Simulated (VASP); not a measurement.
Crystal: SnH2.

```xyz
3
Lattice="0.0000 2.1462 2.1462 2.1462 0.0000 2.1462 2.1462 2.1462 0.0000" Properties=species:S:1:pos:R:3 pbc="T T T"
Sn    0.0000    0.0000    0.0000
H     1.0731    1.0731    1.0731
H     3.2193    3.2193    3.2193
```

```yaml
Program: VASP 6.6.1
Task: relaxation of cell and atoms
Functional: PBE
Potentials_or_basis: VASP PAW PBE potentials, release 64 (Sn_d, H)
Cutoff: 500 eV
k_mesh: 10 × 10 × 10
Occupations: fermi-dirac, width 0.02 eV
Spin: no spin polarisation
```

At the start: pressure 125.3 GPa; volume 6.59 Å³/atom.

Q: How do energy, volume and symmetry change on relaxing?

A: Over 21 steps the energy falls by 1310.7 meV/atom and the volume is 12.59 Å³/atom (+91.1 %); space group Fm-3m (No. 225, to 0.1 Å) before and after.

Step by step:
```tsv
step	energy change (eV)	largest force (eV/Å)	pressure (GPa)	volume (Å³)
1	0.0000	0.0000	125.32	19.77
2	-3.9302	0.0000	-0.84	38.49
3	-3.9272	0.0000	1.61	36.73
4	-3.9320	0.0000	-0.09	37.86
5	-3.9316	0.0000	0.45	37.42
6	-3.9316	0.0000	0.45	37.42
7	-3.9316	0.0000	0.44	37.43
8	-3.9316	0.0000	0.44	37.43
9	-3.9316	0.0000	0.44	37.43
10	-3.9316	0.0000	0.44	37.43
11	-3.9316	0.0000	0.44	37.43
12	-3.9316	0.0000	0.44	37.43
13	-3.9316	0.0000	0.44	37.43
14	-3.9316	0.0000	0.44	37.43
15	-3.9316	0.0000	0.43	37.43
16	-3.9316	0.0000	0.42	37.44
17	-3.9316	0.0000	0.42	37.45
18	-3.9317	0.0000	0.38	37.47
19	-3.9318	0.0000	0.33	37.51
20	-3.9319	0.0000	0.22	37.60
21	-3.9320	0.0000	0.01	37.77
```

Final structure:
```
Sn H
1.0
     0.00000    2.66312    2.66312
     2.66312    0.00000    2.66312
     2.66312    2.66312    0.00000
Sn H
1 2
Direct
  0.00000 0.00000 0.00000
  0.25000 0.25000 0.25000
  0.75000 0.75000 0.75000
```

Caveat: the volume moved by over 15 % at a fixed basis, so the end points are rough; the structure was generated, so it needn't be the stable form of SnH2.

Timing: the PBE cell relaxation behind this (3 atoms in its input) needed 1.9 min (wall time) on one MPI rank of Intel Xeon 8481C. Launch command: `mpirun -np 1 vasp_std > vasp.out`. The host was shared with other jobs, which can slow a run.
